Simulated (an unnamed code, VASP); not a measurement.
## Bi: VASP beside the unnamed code

Contents of INCAR:

```
SYSTEM = Bi
PREC = Accurate ; ENCUT = 520
EDIFF = 1E-6 ; ISMEAR = -1
SIGMA = 0.05 ; LREAL = .FALSE.
LASPH = .TRUE. ; NELM = 60
ALGO = Normal ; ISIF = 2
LWAVE = .FALSE. ; LCHARG = .FALSE.
GGA = PS ; NBANDS = 22
```

File KPOINTS:

```
regular mesh
0
G
  4 4 7
  0 0 0
```

Contents of POSCAR:

```
Bi
1.0
    3.4885980000     -3.1325780000      0.0000000000
    3.4885980000      3.1325780000      0.0000000000
   -1.2602350000      0.0000000000      3.1135500000
Bi
2
Direct
    0.7530610000      0.7530610000      0.8573820000
    0.2469390000      0.2469390000      0.1426180000
```

File input.yaml:

```yaml
crystal:
  lattice:
    - [3.488598, -3.132578, 0.0]
    - [3.488598, 3.132578, 0.0]
    - [-1.260235, 0.0, 3.11355]
  atoms:
    - { symbol: Bi, position: [0.753061, 0.753061, 0.857382] }
    - { symbol: Bi, position: [0.246939, 0.246939, 0.142618] }
kpoints:
  mp_grid: { grid: [4, 4, 7] }
  band_path:
    path:
      - [0.0, 0.0, 0.0]
      - [-0.5600545268, -0.5600545268, -0.387994671]
      - [-0.2923401794, -0.2923401794, -0.5750158585]
      - [-0.8277688743, -0.8277688743, 0.7990265165]
      - [0.0, 0.0, 0.5]
      - [-0.5, 0.5, 0.5]
      - [-0.7076598206, 0.2923401794, 0.5750158585]
    npoints: 6
scf:
  occupations: { method: fermi_dirac, width: 0.05 }
hamiltonian:
  xc: pbesol
  pseudopotentials: { kind: all_electron, lapw: { basis_error: 0.001 } }
output:
  forces: true
  stress: true
  eigenvalues: true
```

Alike in both runs: functional PBEsol; k mesh 4 × 4 × 7; occupations fermi-dirac, width 0.05 eV; no spin polarisation.

```csv
,VASP,unnamed code
version,VASP 6.6.1,unnamed code
potentials or method,"VASP PAW PBE potentials, release 64 (Bi_d), cutoff 520 eV","all-electron LAPW, scalar-relativistic"
task,single point,band structure
```

VASP gave:

```
gap on the k mesh at the Fermi level (eV)                     : none
pressure (GPa)                                                : -2.6
traceless stress, the component that is largest in VASP (GPa) : 1.26
rms of the force components (eV/Å)                            : 0.082
```

Question: Estimate the unnamed code's values.

Answer: gap on the k mesh at the Fermi level (eV): none; pressure (GPa): -2.5; traceless stress, the component that is largest in VASP (GPa): 1.26; rms of the force components (eV/Å): 0.083.

VASP's potentials were made for PBE, not for PBEsol. Atom by atom the forces differ by 0.001 eV/Å (rms over components). A gap of «none» marks a metal or a gap that the smearing closes. The unnamed code ran all-electron here, and VASP with PAW potentials.

Neither program's run includes spin-orbit coupling. Noted on the unnamed code's run: the k mesh is thin for a metal, which can move the energy by tens of meV per atom.

Run times:

|  | VASP | unnamed code |
| --- | --- | --- |
| wall time | not given | 39 s |
| run on | 1 core | 1 thread |
| processor | Intel Xeon Platinum 8375C (Ice Lake) | Intel Xeon at 2.5 GHz (Skylake/Cascade Lake) |
| launch command | `mpirun -np 1 vasp_std > vasp.out` | `dft run input.yaml --threads 1 --pin off --max-ram 3072MiB --backend cpu --events-out ev --progress --plain --runs-dir out` |

Each run was timed once on a shared host, so it is rough. A time includes anything else that the run computed. The unnamed code was a development build. These times show the scale of the cost.
